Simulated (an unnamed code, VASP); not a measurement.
Two plane-wave programs on Pt

File INCAR:

```
PREC = Accurate ; ENCUT = 520
EDIFF = 1E-6 ; ISMEAR = 1
SIGMA = 0.01 ; LREAL = F
LASPH = T ; NELM = 100
ALGO = Normal ; ISIF = 2
LWAVE = F ; LCHARG = F
NBANDS = 11
```

KPOINTS

```
Automatic mesh
0
Gamma
  14 14 14
```

Contents of POSCAR:

```
Pt
1.0
    0.0000000000      1.9474302061      1.9474302061
    1.9474302061      0.0000000000      1.9474302061
    1.9474302061      1.9474302061      0.0000000000
Pt
1
Direct
    0.0000000000      0.0000000000      0.0000000000
```

Input for the unnamed code:

```yaml
crystal:
  lattice:
    - [0.0, 1.9474302061, 1.9474302061]
    - [1.9474302061, 0.0, 1.9474302061]
    - [1.9474302061, 1.9474302061, 0.0]
  atoms:
    - { symbol: Pt, position: [0.0, 0.0, 0.0] }
hamiltonian:
  xc: lda
  pseudopotentials:
    kind: paw
    paw:
      Pt: "pseudopotentials/Pt.paw"
basis:
  ecutwfc: 420
  fft_grid_basis: typed
kpoints:
  mp_grid: { grid: [14, 14, 14], shift: [0, 0, 0] }
magnetization:
  spin_polarized: false
scf:
  occupations: { method: cold, width: 0.01 }
  lower_state_search: "off"
output:
  stress: true
```

Alike in both runs: task single point; functional LDA; k mesh 14 × 14 × 14; no spin polarisation.

```csv
,VASP,unnamed code
version,VASP 6.6.1,unnamed code
potentials or method,"VASP PAW LDA potentials, release 64 (Pt), cutoff 520 eV","plane waves (420 eV) with PAW, scalar-relativistic"
occupations,"methfessel-paxton of order 1, width 0.01 eV","cold, width 0.01 eV"
valence electrons in the cell,10,18
```

```tsv
	VASP	unnamed code	unnamed code less VASP
pressure (GPa)	0.3	-0.5	-0.75
```

LDA's correlation is that of Perdew and Zunger in VASP and of Perdew and Wang (1992) in the unnamed code. VASP's potentials hold 10 valence electrons a cell and the unnamed code's 18, so a difference there can come from the potentials and not from the codes.

Neither program's run includes spin-orbit coupling.

Time and hardware:

- unnamed code: 0.6 s of wall time on 2 threads of an Arm Neoverse V2, started by `dft run input.yaml --threads 2 --pin off --max-ram 5120MiB --backend cpu --events-out ev --progress --plain --runs-dir out`.

Each run was timed once on a shared host, so it is rough. A time includes anything else that the run computed. The unnamed code was a development build. These times show the scale of the cost.
